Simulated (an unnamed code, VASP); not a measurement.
**VO2: VASP beside the unnamed code**

```
CELL_PARAMETERS angstrom
4.47695 0.00000 0.00000
0.00000 4.47695 0.00000
0.00000 0.00000 3.02402
ATOMIC_POSITIONS crystal
V 0.50000 0.50000 0.50000
V 0.00000 0.00000 0.00000
O 0.20036 0.79964 0.50000
O 0.79964 0.20036 0.50000
O 0.70036 0.70036 0.00000
O 0.29964 0.29964 0.00000
```

Alike in both runs: task single point; functional BLYP; k mesh 6 × 6 × 9; occupations fermi-dirac, width 0.05 eV; collinear spin.

|  | VASP | unnamed code |
| --- | --- | --- |
| version | VASP 6.6.1 | unnamed code |
| potentials or method | VASP PAW PBE potentials, release 64 (V_sv, O) | unnamed-code PAW |
| plane-wave cutoff (eV) | 600 | 420 |
| valence electrons in the cell | 50 | 50 |

The unnamed code gave:

| Item | Value |
| --- | --- |
| gap on the k mesh at the Fermi level (eV) | none |
| pressure (GPa) | 1.8 |
| traceless stress, the component that is largest in VASP (GPa) | -11.48 |
| rms of the force components (eV/Å) | 0.093 |
| net moment per atom (μB) | 0.33 |
| size of the moment on the site where the two differ most (μB) | 0.84 |

**Question.** Which values does VASP return?

**Answer.** gap on the k mesh at the Fermi level (eV): none; pressure (GPa): 2.5; traceless stress, the component that is largest in VASP (GPa): -11.38; rms of the force components (eV/Å): 0.099; net moment per atom (μB): 0.33; size of the moment on the site where the two differ most (μB): 1.06.

VASP's potentials were made for PBE, not for BLYP. Site moments also hang on the region over which each program counts them. Atom by atom the forces differ by 0.007 eV/Å (rms over components). A gap of «none» marks a metal or a gap that the smearing closes.

Cost of the runs:

|  | VASP | unnamed code |
| --- | --- | --- |
| wall time | not given | 9.2 s |
| run on | 1 core | 2 threads |
| processor | virtual AMD Turin | Arm Neoverse V1 |
| launch command | `mpirun -np 1 vasp_std > vasp.out` | `dft run input.yaml --threads 2 --pin off --max-ram 5120MiB --backend cpu --events-out ev --progress --plain --runs-dir out` |

Each run was timed once on a shared host, so it is rough. A run may also have computed things that aren't shown. The unnamed code was a development build. These times show the scale of the cost.
